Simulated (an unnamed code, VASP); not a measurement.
One calculation of SnTe, two programs

Contents of INCAR:

```
SYSTEM = SnTe
ALGO = Normal
EDIFF = 1E-6
ENCUT = 520
GGA = PE
ISIF = 2
ISMEAR = 0
LASPH = .TRUE.
LCHARG = .FALSE.
LREAL = .FALSE.
LWAVE = .FALSE.
NBANDS = 17
NELM = 60
PREC = Accurate
SIGMA = 0.03
```

KPOINTS

```
k-points
0
G
  10 10 10
  0 0 0
```

The input POSCAR:

```
SnTe
1.0
    0.0000000000      3.2597131673      3.2597131673
    3.2597131673      0.0000000000      3.2597131673
    3.2597131673      3.2597131673      0.0000000000
Sn Te
1 1
Direct
    0.0086084016     -0.0086084016     -0.0086084016
    0.4919913530      0.5080086470      0.5080086470
```

Input for the unnamed code:

```yaml
crystal:
  lattice:
    - [0.0, 3.2597131673, 3.2597131673]
    - [3.2597131673, 0.0, 3.2597131673]
    - [3.2597131673, 3.2597131673, 0.0]
  atoms:
    - { symbol: Sn, position: [0.0086084016, -0.0086084016, -0.0086084016] }
    - { symbol: Te, position: [0.491991353, 0.508008647, 0.508008647] }
basis:
  ecutwfc: 420
kpoints:
  mp_grid: { grid: [10, 10, 10] }
hamiltonian:
  xc: pbe
scf:
  occupations: { method: gaussian, width: 0.03 }
output:
  forces: true
  stress: true
  eigenvalues: true
```

Change from the starting cell: mode 1 frozen in at -0.055 Å, equal normal strain along x, y and z +0.0167.

Alike in both runs: task single point; functional PBE; k mesh 10 × 10 × 10; occupations gaussian, width 0.03 eV; no spin polarisation.

```csv
,VASP,unnamed code
version,VASP 6.6.1,unnamed code
potentials or method,"VASP PAW PBE potentials, release 64 (Sn_d, Te)","scalar-relativistic, plane waves, PAW"
plane-wave cutoff (eV),520,420
valence electrons in the cell,20,30
```

|  | VASP | unnamed code | unnamed code less VASP |
| --- | --- | --- | --- |
| gap on the k mesh at the Fermi level (eV) | 0.32 | 0.32 | -0.002 |
| least direct gap on the mesh (eV) | 0.32 | 0.32 | -0.002 |
| pressure (GPa) | -1.8 | -1.7 | +0.05 |
| traceless stress, the component that is largest in VASP (GPa) | 0.15 | 0.15 | -0.003 |
| rms of the force components (eV/Å) | 0.028 | 0.030 | +0.0016 |

Atom by atom the forces differ by 0.002 eV/Å (rms over components). VASP's potentials hold 20 valence electrons a cell and the unnamed code's 30, so a difference there can come from the potentials and not from the codes.

Neither program's run includes spin-orbit coupling.

Cost of the runs:

|  | unnamed code | VASP |
| --- | --- | --- |
| wall time | 16 s | not given |
| run on | 1 thread | 1 core |
| processor | Arm Neoverse V1 | Intel Xeon 6975P-C (Granite Rapids) |
| launch command | `dft run input.yaml --threads 1 --pin off --max-ram 2048MiB --backend cpu --events-out ev --progress --plain --runs-dir out` | `mpirun -np 1 vasp_std > vasp.out` |

Each time is that of a single run on a shared host, so it is rough. A run may also have computed things that aren't shown. The unnamed code was a development build.
